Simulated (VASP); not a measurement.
# Si17H6Cl4 in VASP: a series of runs

Runs on Si17H6Cl4. Level: PBE. Tasks: single point.

All numbers are computed with VASP 6.6.1; they aren't measurements. Logs are shortened: lines on timing, memory, paths and dates and some standing lists are left out, and cuts for length are marked.

## 1. The cell of the first run

The cell holds a slab with vacuum, 27 atoms: a = 7.679 Å, b = 7.679 Å, c = 21.869 Å, α = 90.00°, β = 90.00°, γ = 60.00°.

## 2. Single point, PBE

Input file INCAR:

```
SYSTEM = Si17H6Cl4
PREC = Accurate
ENCUT = 400
EDIFF = 1E-6
ISMEAR = -1
SIGMA = 0.05
LREAL = .False.
LASPH = .True.
NELM = 120
ALGO = Normal
ISIF = 2
LWAVE = .False.
LCHARG = .False.
GGA = PE
NBANDS = 70
GGA_COMPAT = .False.
NELMDL = -8
```

Input file KPOINTS:

```
regular mesh
0
Gamma
  2 2 1
  0 0 0
```

Input file POSCAR:

```
Si17H6Cl4
1.0
    7.6791800000      0.0000000000      0.0000000000
    3.8395900000      6.6503650000      0.0000000000
    0.0000000000      0.0000000000     21.8687650000
H Si Cl
6 17 4
Direct
    0.1666668792      0.1666675438      0.0457273193
    0.6666681814      0.1666675438      0.0457273193
    0.1666662146      0.6666701752      0.0457273193
    0.6666675168      0.6666701752      0.0457273193
    0.0021330818      0.4956570053      0.3642775438
    0.5022866216      0.4957171524      0.3646570805
    0.1666668792      0.1666675438      0.1143182983
    0.6666681814      0.1666675438      0.1143182983
    0.1666662146      0.6666701752      0.1143182983
    0.6666675168      0.6666701752      0.1143182983
   -0.1668289192      0.3336057495      0.1498575708
    0.3332169536      0.3336207862      0.1498621436
   -0.1671493850      0.8343000723      0.1502553985
    0.3328819907      0.8342399252      0.1502416803
   -0.1664093644      0.3326885066      0.2577557535
    0.3337557229      0.3326734698      0.2577694717
   -0.1663619692      0.8327512851      0.2595299735
    0.3336939763      0.8326159542      0.2595071098
    0.0002701220     -0.0004360663      0.2871035470
    0.5001877871     -0.0004511031      0.2871126925
    0.0008714680      0.4982583663      0.2933087442
    0.5008837779      0.4982884398      0.2935328081
    0.0071507238      0.5035663456      0.5289599115
   -0.2727990262      0.7106677603      0.4978424708
    0.0798911680      0.2238523750      0.4978333253
    0.2139431738      0.5765698574      0.4978653344
    0.0070665468      0.5036565662      0.6225591614
```

Potentials or basis: VASP PAW PBE potentials, release 64 (H, Si, Cl).

Started as:

```console
$ cat potpaw_PBE.64/H/POTCAR potpaw_PBE.64/Si/POTCAR potpaw_PBE.64/Cl/POTCAR > POTCAR
$ mpirun -np 1 vasp_std > vasp.out
```

OUTCAR:

```text
SYSTEM = Si17H6Cl4
   PREC = Accurate
   ENCUT = 400
   EDIFF = 1E-6
   ISMEAR = -1
   LREAL = .False.
   LASPH = .True.
   NELM = 120
   ISIF = 2
   GGA = PE
   NELMDL = -8

 ion  position               nearest neighbor table
   1  0.167  0.167  0.046-   7 1.50
   2  0.667  0.167  0.046-   8 1.50
   3  0.167  0.667  0.046-   9 1.50
   4  0.667  0.667  0.046-  10 1.50
   5  0.002  0.496  0.364-  21 1.55
   6  0.502  0.496  0.365-  22 1.56
   7  0.167  0.167  0.114-   1 1.50  14 2.35  11 2.35  12 2.35
   8  0.667  0.167  0.114-   2 1.50  13 2.35  11 2.35  12 2.35
   9  0.167  0.667  0.114-   3 1.50  12 2.35  14 2.35  13 2.36
  10  0.667  0.667  0.114-   4 1.50  11 2.35  14 2.35  13 2.35
  11  0.833  0.334  0.150-  10 2.35   8 2.35   7 2.35  15 2.36
  12  0.333  0.334  0.150-   9 2.35   8 2.35   7 2.35  16 2.36
  13  0.833  0.834  0.150-   8 2.35  10 2.35   9 2.36  17 2.39
  14  0.333  0.834  0.150-   7 2.35  10 2.35   9 2.35  18 2.39
  15  0.834  0.333  0.258-  19 2.31  21 2.35  22 2.35  11 2.36
  16  0.334  0.333  0.258-  20 2.31  21 2.35  22 2.35  12 2.36
  17  0.834  0.833  0.260-  19 2.30  20 2.30  21 2.34  13 2.39
  18  0.334  0.833  0.260-  19 2.30  20 2.30  22 2.34  14 2.39
  19  0.000  1.000  0.287-  18 2.30  17 2.30  15 2.31
  20  0.500  1.000  0.287-  18 2.30  17 2.30  16 2.31
  21  0.001  0.498  0.293-   5 1.55  17 2.34  15 2.35  16 2.35
  22  0.501  0.498  0.294-   6 1.56  18 2.34  15 2.35  16 2.35
  23  0.007  0.504  0.529-  26 2.05  25 2.05  27 2.05  24 2.05
  24  0.727  0.711  0.498-  23 2.05
  25  0.080  0.224  0.498-  23 2.05
  26  0.214  0.577  0.498-  23 2.05
  27  0.007  0.504  0.623-  23 2.05

  LATTYP: Found a hexagonal cell.
 ALAT       =     7.6791800344
 C/A-ratio  =     2.8477994919

  Lattice vectors:

 A1 = (  -3.8395900000,  -6.6503650000,   0.0000000000)
 A2 = (   7.6791800000,   0.0000000000,   0.0000000000)
 A3 = (   0.0000000000,   0.0000000000,  21.8687650000)

Analysis of symmetry for initial positions (statically):
=====================================================================
 Subroutine PRICEL returns:
 Original cell was already a primitive cell.

 Routine SETGRP: Setting up the symmetry group for a
 hexagonal supercell.

 Subroutine GETGRP returns: Found  1 space group operations
 (whereof  1 operations were pure point group operations)
 out of a pool of 24 trial point group operations.

The static configuration has the point symmetry C_1 .

Analysis of symmetry for dynamics (positions and initial velocities):
=====================================================================
 Subroutine PRICEL returns:
 Original cell was already a primitive cell.

 Routine SETGRP: Setting up the symmetry group for a
 hexagonal supercell.

 Subroutine GETGRP returns: Found  1 space group operations
 (whereof  1 operations were pure point group operations)
 out of a pool of 24 trial point group operations.

The dynamic configuration has the point symmetry C_1 .

 Subroutine INISYM returns: Found  1 space group operations
 (whereof  1 operations are pure point group operations),
 and found     1 'primitive' translations

----------------------------------------------------------------------------------------

                                     Primitive cell

  volume of cell :    1116.8236

  direct lattice vectors                    reciprocal lattice vectors
     7.679180000  0.000000000  0.000000000     0.130222237 -0.075183843  0.000000000
     3.839590000  6.650365000  0.000000000     0.000000000  0.150367687  0.000000000
     0.000000000  0.000000000 21.868765000     0.000000000  0.000000000  0.045727319

  length of vectors
     7.679180000  7.679180034 21.868765000     0.150367687  0.150367687  0.045727319

  position of ions in fractional coordinates (direct lattice)
     0.166666879  0.166667544  0.045727319
     0.666668181  0.166667544  0.045727319
     0.166666215  0.666670175  0.045727319
     0.666667517  0.666670175  0.045727319
     0.002133082  0.495657005  0.364277544
     0.502286622  0.495717152  0.364657081
[... 49 lines left out ...]
   LRPA    =     F    only Hartree local field effects (RPA)
 non-spin polarized calculation
  energy-cutoff  :      400.00
  volume of cell :     1116.82
 maximum number of plane-waves:     20339
   NGX = 25   NGY = 25   NGZ = 71

 number of electron     102.0000001 magnetization

 Free energy of the ion-electron system (eV)
  ---------------------------------------------------
  ext. energy  EPLUGINS =         0.00000000
  ---------------------------------------------------
  free energy    TOTEN  =      -121.99082748 eV

  energy without entropy =     -121.89054131  energy(sigma->0) =     -121.94068439

 E-fermi :  -0.5545     XC(G=0):  -4.7210

 val. band max:       -0.5858007659   @ k =   0.0000   0.0000   0.0000
 cond. band min:      -0.5265240695   @ k =   0.5000   0.5000   0.0000
 fundamental gap:      0.0592766964
 Fermi energy:        -0.5544744926

 k-point     1 :       0.0000    0.0000    0.0000
  band No.  band energies     occupation
      1     -18.3496      2.00000
      2     -17.2280      2.00000
      3     -17.2228      2.00000
      4     -17.2181      2.00000
      5     -12.2123      2.00000
      6     -11.0891      2.00000
[... 55 lines left out ...]
     62       1.6061      0.00000
     63       1.8037      0.00000

 k-point     2 :       0.5000   -0.0000    0.0000
  band No.  band energies     occupation
      1     -18.3453      2.00000
      2     -17.2313      2.00000
      3     -17.2284      2.00000
      4     -17.2166      2.00000
      5     -11.5026      2.00000
      6     -11.5020      2.00000
[... 55 lines left out ...]
     62       2.9065      0.00000
     63       2.9166      0.00000

 k-point     3 :       0.5000    0.5000    0.0000
  band No.  band energies     occupation
      1     -18.3453      2.00000
      2     -17.2362      2.00000
      3     -17.2232      2.00000
      4     -17.2170      2.00000
      5     -11.5025      2.00000
      6     -11.5022      2.00000
[... 55 lines left out ...]
     62       2.8973      0.00000
     63       2.9257      0.00000

 k-point     4 :       0.0000    0.5000    0.0000
  band No.  band energies     occupation
      1     -18.3453      2.00000
      2     -17.2363      2.00000
      3     -17.2231      2.00000
      4     -17.2171      2.00000
      5     -11.5122      2.00000
      6     -11.4934      2.00000
[... 55 lines left out ...]
     62       2.6801      0.00000
     63       2.8758      0.00000
 [bands above 63 left out]

------------------------ aborting loop because EDIFF is reached ----------------------------------------

  FORCE on cell =-STRESS in cart. coord.  units (eV):
  Direction    XX          YY          ZZ          XY          YZ          ZX
  --------------------------------------------------------------------------------------
  -------------------------------------------------------------------------------------
  Total        5.6788413      5.5910053     -3.5883701      0.0151413     -0.4345508     -0.0284974
  in kB        8.1467751      8.0207669     -5.1478185      0.0217215     -0.6233997     -0.0408819
  external PRESSURE =       3.6732412 kB  Pullay stress =       0.0000000 kB

 VOLUME and BASIS-vectors are now :
 -----------------------------------------------------------------------------
  energy-cutoff  :      400.00
  volume of cell :     1116.82
      direct lattice vectors                 reciprocal lattice vectors
     7.679180000  0.000000000  0.000000000     0.130222237 -0.075183843  0.000000000
     3.839590000  6.650365000  0.000000000     0.000000000  0.150367687  0.000000000
     0.000000000  0.000000000 21.868765000     0.000000000  0.000000000  0.045727319

 POSITION                                       TOTAL-FORCE (eV/Angst)
 -----------------------------------------------------------------------------------
      1.91980      1.10840      1.00000         0.000188     -0.018990     -0.044646
      5.75940      1.10840      1.00000         0.000010     -0.019443     -0.045208
      3.83960      4.43360      1.00000        -0.000534      0.025191     -0.113458
      7.67920      4.43360      1.00000         0.000545      0.025393     -0.113481
      1.91950      3.29630      7.96630        -0.000026      0.014247     -0.728895
      5.76050      3.29670      7.97460         0.000223      0.014431     -0.751573
[... 19 lines left out ...]
      3.85670      3.83440     10.88770        -0.203476     -0.054522      0.077080
      1.98810      3.34950     13.61460        -0.000317     -0.001524     -0.239549
 -----------------------------------------------------------------------------------
    total drift:                               -0.000147      0.000297      0.001898

  FREE ENERGIE OF THE ION-ELECTRON SYSTEM (eV)
  ---------------------------------------------------
  free  energy   TOTEN  =      -121.9908274756 eV

  energy  without entropy=     -121.8905413115  energy(sigma->0) =     -121.94068439
```

It took 19 min on 1 thread of Intel Xeon 8259CL, shared host; peak memory 0.8 GiB.

Results:

| Property | Result |
| --- | --- |
| Free energy | -121.9908 eV |
| Largest force | 0.781 eV/Å |
| Band gap on the k mesh | zero (bands 51 and 52 overlap by 0.06 eV) |

Forces on the atoms (eV/Å):
```
H    0.000 -0.019 -0.045
H    0.000 -0.019 -0.045
H   -0.001  0.025 -0.113
H    0.001  0.025 -0.113
H    0.000  0.014 -0.729
H    0.000  0.014 -0.752
Si   0.000  0.043  0.298
Si  -0.001  0.043  0.291
Si  -0.001  0.048  0.152
Si   0.001  0.047  0.152
Si  -0.001  0.037 -0.132
Si   0.001  0.035 -0.130
Si   0.000 -0.080 -0.047
Si   0.000 -0.081 -0.047
Si   0.000  0.122 -0.059
Si   0.000  0.123 -0.059
Si  -0.001 -0.137 -0.221
Si   0.001 -0.137 -0.217
Si   0.000  0.014  0.133
Si   0.000  0.013  0.134
Si   0.001 -0.065  0.755
Si   0.001 -0.066  0.778
Si  -0.016  0.018  0.021
Cl   0.160 -0.163  0.081
Cl   0.056  0.201  0.076
Cl  -0.203 -0.055  0.077
Cl   0.000 -0.002 -0.240
```

Levels at points of the mesh, in eV from the Fermi level:
| k point | band 47 | band 48 | band 49 | band 50 | band 51 | band 52 | band 53 | band 54 |
| --- | --- | --- | --- | --- | --- | --- | --- | --- |
| (0.00, 0.00, 0.00) | -1.08 | -1.07 | -0.44 | -0.41 | -0.30 | -0.03 | 0.99 | 1.00 |
| (0.50, 0.00, 0.00) | -2.04 | -2.04 | -1.21 | -1.21 | 0.03 | 0.03 | 1.56 | 1.57 |
| (0.50, 0.50, 0.00) | -2.04 | -2.04 | -1.21 | -1.21 | 0.03 | 0.03 | 1.56 | 1.56 |
| (0.00, 0.50, 0.00) | -2.11 | -1.99 | -1.22 | -1.17 | -0.08 | 0.12 | 1.46 | 1.64 |

Caveat: the k points lie up to 0.47 Å⁻¹ apart.

## 3. Single point, PBE

INCAR is that of step 2.

KPOINTS is that of step 2.

Input file POSCAR:

```
Si17H6Cl4
1.0
    7.6791800000      0.0000000000      0.0000000000
    3.8395900000      6.6503650000      0.0000000000
    0.0000000000      0.0000000000     21.8687650000
H Si Cl
6 17 4
Direct
    0.1666668792      0.1666675438      0.0457273193
    0.6666681814      0.1666675438      0.0457273193
    0.1666662146      0.6666701752      0.0457273193
    0.6666675168      0.6666701752      0.0457273193
    0.0033154827      0.4932661591      0.3616345047
    0.5040326120      0.4929804605      0.3617076684
    0.1666668792      0.1666675438      0.1143182983
    0.6666681814      0.1666675438      0.1143182983
    0.1666662146      0.6666701752      0.1143182983
    0.6666675168      0.6666701752      0.1143182983
   -0.1674564344      0.3348086910      0.1471916681
    0.3326675717      0.3348237277      0.1472236772
   -0.1659259029      0.8318791525      0.1476123595
    0.3341019836      0.8317738951      0.1476397958
   -0.1668810081      0.3336057495      0.2560181153
    0.3334423604      0.3335606392      0.2560684154
   -0.1631441007      0.8263155481      0.2574996805
    0.3370521397      0.8260298495      0.2575545533
    0.0014595015     -0.0027366919      0.2823890604
    0.5013511221     -0.0027517287      0.2824759423
    0.0029890980      0.4941533284      0.2935602445
    0.5030986071      0.4940931814      0.2940220904
    0.0155705987      0.5035513088      0.5208204487
   -0.2645856369      0.7110136060      0.4895978351
    0.0884038179      0.2235215661      0.4896252715
    0.2226640346      0.5766300045      0.4897258716
    0.0155350213      0.5035964191      0.6145157260
```

Potentials or basis: VASP PAW PBE potentials, release 64 (H, Si, Cl).

Started as:

```console
$ cat potpaw_PBE.64/H/POTCAR potpaw_PBE.64/Si/POTCAR potpaw_PBE.64/Cl/POTCAR > POTCAR
$ mpirun -np 1 vasp_std > vasp.out
```

Wall time 18 min (1 thread of Intel Xeon 8259CL, shared host); peak memory 0.8 GiB.

It converged, with:

```yaml
Free_energy: -121.9833 eV
Largest_force: 0.453 eV/Å
Band_gap_on_the_k_mesh: zero (bands 51 and 52 overlap by 0.04 eV)
```

Forces in eV/Å, atoms in the order of the input:
```
H    0.001 -0.025 -0.070
H    0.000 -0.025 -0.071
H    0.000  0.023 -0.150
H    0.000  0.024 -0.150
H    0.000  0.005  0.163
H    0.001  0.005  0.337
Si   0.002 -0.037  0.024
Si  -0.001 -0.037  0.008
Si   0.000  0.032 -0.355
Si   0.000  0.034 -0.355
Si   0.001 -0.042  0.410
Si  -0.002 -0.042  0.410
Si   0.000  0.081  0.444
Si   0.000  0.083  0.445
Si   0.001 -0.058 -0.139
Si   0.003 -0.057 -0.139
Si  -0.001  0.023 -0.245
Si   0.000  0.022 -0.241
Si   0.000 -0.004  0.174
Si   0.002 -0.004  0.180
Si   0.001 -0.002 -0.268
Si  -0.001 -0.002 -0.447
Si  -0.017  0.016  0.030
Cl   0.189 -0.192  0.102
Cl   0.067  0.242  0.096
Cl  -0.243 -0.064  0.095
Cl  -0.002 -0.001 -0.287
```

Levels at points of the mesh, in eV from the Fermi level:
```tsv
k point	band 46	band 47	band 48	band 49	band 50	band 51	band 52	band 53	band 54	band 55
(0.00, 0.00, 0.00)	-1.93	-1.25	-1.24	-0.65	-0.64	-0.32	-0.02	0.81	0.83	0.84
(0.50, 0.00, 0.00)	-2.33	-2.20	-2.20	-1.40	-1.40	0.03	0.03	1.42	1.42	2.10
(0.50, 0.50, 0.00)	-2.33	-2.20	-2.20	-1.40	-1.40	0.02	0.03	1.42	1.42	2.10
(0.00, 0.50, 0.00)	-2.27	-2.22	-2.18	-1.43	-1.39	-0.09	0.13	1.30	1.50	2.09
```

Caveat: the k points lie up to 0.47 Å⁻¹ apart.

## 4. Single point, PBE

INCAR is that of step 3.

Input file KPOINTS:

```
Automatic mesh
0
Gamma
  2 2 1
  0 0 0
```

Input file POSCAR:

```
Si17H6Cl4
1.0
    7.6791800000      0.0000000000      0.0000000000
    3.8395900000      6.6503650000      0.0000000000
    0.0000000000      0.0000000000     21.8687650000
H Si Cl
6 17 4
Direct
    0.1666668792      0.1666675438      0.0457273193
    0.6666681814      0.1666675438      0.0457273193
    0.1666662146      0.6666701752      0.0457273193
    0.6666675168      0.6666701752      0.0457273193
    0.0008879795      0.4983034766      0.3573132731
    0.5022279105      0.4973711969      0.3587033836
    0.1666668792      0.1666675438      0.1143182983
    0.6666681814      0.1666675438      0.1143182983
    0.1666662146      0.6666701752      0.1143182983
    0.6666675168      0.6666701752      0.1143182983
   -0.1667236618      0.3333952347      0.1487601152
    0.3333722853      0.3334403450      0.1488241334
   -0.1666817704      0.8334429764      0.1486092150
    0.3332564352      0.8334129029      0.1487692606
   -0.1635756179      0.3275158582      0.2565622704
    0.3366906976      0.3273504537      0.2566354341
   -0.1617446016      0.8233081944      0.2556019967
    0.3388107572      0.8230074590      0.2558352061
    0.0045365352     -0.0089168038      0.2848720538
    0.5045448161     -0.0088265832      0.2853521907
    0.0043382335      0.4918978131      0.2895270949
    0.5045214517      0.4916121145      0.2899294953
    0.0237109633      0.5036264927      0.5130193680
   -0.2522540534      0.7082017303      0.4822311639
    0.0955915739      0.2276115672      0.4823180459
    0.2279159139      0.5755022469      0.4824506551
    0.0236353843      0.5034911618      0.6053702621
```

Started as:

```console
$ cat potpaw_PBE.64/H/POTCAR potpaw_PBE.64/Si/POTCAR potpaw_PBE.64/Cl/POTCAR > POTCAR
$ mpirun -np 1 vasp_std > vasp.out
```

Wall time 19 min (1 thread of Intel Xeon 8259CL, shared host); peak memory 0.8 GiB.

Results (log left out):

```
Free energy            : -121.9930 eV
Largest force          : 0.412 eV/Å
Band gap on the k mesh : zero (bands 51 and 52 overlap by 0.03 eV)
```

Forces in eV/Å, atoms in the order of the input:
```
H    0.001 -0.026 -0.058
H    0.000 -0.023 -0.060
H    0.002  0.001 -0.125
H   -0.002  0.002 -0.125
H    0.000 -0.002  0.295
H    0.001 -0.010 -0.023
Si   0.006  0.037  0.089
Si  -0.002  0.040  0.067
Si   0.005 -0.006 -0.113
Si  -0.005 -0.001 -0.112
Si   0.000 -0.022  0.009
Si  -0.001 -0.022  0.007
Si   0.001 -0.002 -0.160
Si   0.000 -0.004 -0.166
Si   0.002 -0.202 -0.244
Si  -0.002 -0.206 -0.244
Si  -0.004  0.222  0.144
Si   0.004  0.224  0.143
Si   0.001 -0.022  0.047
Si   0.001 -0.019  0.068
Si   0.003  0.015  0.095
Si  -0.001  0.025  0.412
Si  -0.016  0.019  0.036
Cl  -0.222  0.223 -0.095
Cl  -0.092 -0.325 -0.107
Cl   0.322  0.084 -0.107
Cl  -0.004  0.000  0.329
```

Levels at points of the mesh, in eV from the Fermi level:
```
           k point  band 46  band 47  band 48  band 49  band 50  band 51  band 52  band 53  band 54  band 55
(0.00, 0.00, 0.00)    -1.79    -1.16    -1.12    -0.49    -0.46    -0.30    -0.01     0.91     0.94     0.95
(0.50, 0.00, 0.00)    -2.18    -2.11    -2.10    -1.25    -1.24     0.02     0.03     1.51     1.52     2.26
(0.50, 0.50, 0.00)    -2.19    -2.11    -2.10    -1.25    -1.24     0.02     0.03     1.52     1.52     2.25
(0.00, 0.50, 0.00)    -2.13    -2.11    -2.05    -1.26    -1.22    -0.08     0.11     1.40     1.62     2.22
```

Caveat: the k points lie up to 0.47 Å⁻¹ apart.

## 5. Overview

| cell | gap on the mesh (eV) | largest force (eV/Å) |
| --- | --- | --- |
| as given, atomic positions A | none | 0.78 |
| as given, atomic positions B | none | 0.45 |
| as given, atomic positions C | none | 0.41 |

Alike in all rows: task single point; level PBE; potentials or basis VASP PAW PBE potentials, release 64 (H, Si, Cl); no spin polarisation; k mesh 2 × 2 × 1; cutoff (eV) 400; smearing fermi-dirac 0.05 eV.

Caveats: all runs use coarse meshes.

Absolute energies hang on the potentials; compare differences alone.
